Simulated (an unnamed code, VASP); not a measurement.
# One calculation of AlAs, two programs

Contents of INCAR:

```
ALGO = Normal
EDIFF = 1E-6
ENCUT = 500
GGA = PS
GGA_COMPAT = False
ISIF = 2
ISMEAR = -1
LASPH = True
LCHARG = False
LORBIT = 11
LORBMOM = True
LREAL = False
LSORBIT = True
LWAVE = False
MAGMOM = 0 0 0 0 0 0
NBANDS = 20
NELM = 200
PREC = Accurate
SIGMA = 0.05
```

Contents of KPOINTS:

```
k-points
0
Gamma
  6 6 6
```

POSCAR

```
AlAs
1.0
    0.0000000000      2.8304000000      2.8304000000
    2.8304000000      0.0000000000      2.8304000000
    2.8304000000      2.8304000000      0.0000000000
As Al
1 1
Direct
    0.7500000000      0.7500000000      0.7500000000
    0.0000000000      0.0000000000      0.0000000000
```

Contents of input.yaml:

```yaml
crystal:
  lattice:
    - [0.0, 2.8304, 2.8304]
    - [2.8304, 0.0, 2.8304]
    - [2.8304, 2.8304, 0.0]
  atoms:
    - { symbol: As, position: [0.75, 0.75, 0.75] }
    - { symbol: Al, position: [0.0, 0.0, 0.0] }
kpoints:
  mp_grid: { grid: [6, 6, 6] }
  band_path:
    path:
      - [0.0, 0.0, 0.0]
      - [0.5, 0.0, 0.5]
      - [0.5, 0.25, 0.75]
      - [0.375, 0.375, 0.75]
      - [0.0, 0.0, 0.0]
      - [0.5, 0.5, 0.5]
      - [0.625, 0.25, 0.625]
      - [0.5, 0.25, 0.75]
    npoints: 10
scf:
  occupations: { method: fermi_dirac, width: 0.05 }
hamiltonian:
  xc: pbesol
  pseudopotentials: { kind: all_electron, lapw: { basis_error: 0.001 } }
magnetization:
  noncollinear: true
  spin_orbit: true
output:
  forces: true
  stress: true
  eigenvalues: true
```

Alike in both runs: functional PBEsol; k mesh 6 × 6 × 6; occupations fermi-dirac, width 0.05 eV; non-collinear spin, spin-orbit coupling.

```csv
,VASP,unnamed code
version,VASP 6.6.1,unnamed code
potentials or method,"VASP PAW PBE potentials, release 64 (As, Al), cutoff 500 eV","all-electron LAPW, relativistic spinors"
task,single point,band structure
```

VASP gave:

| Item | Value |
| --- | --- |
| pressure (GPa) | 0.9 |

Question: What did the unnamed code give for the same quantities?

Answer: Pressure (GPa): 0.5.

VASP's potentials were made for PBE, not for PBEsol. The unnamed code ran all-electron here, and VASP with PAW potentials.

Time and hardware:

- unnamed code: 48 s of wall time on 1 thread of an Arm Neoverse V2, started by `dft run input.yaml --threads 1 --pin off --max-ram 3072MiB --backend cpu --events-out ev --progress --plain --runs-dir out`.

Each run was timed once on a shared host, so it is rough. A run may also have computed things that aren't shown. The unnamed code was a development build.
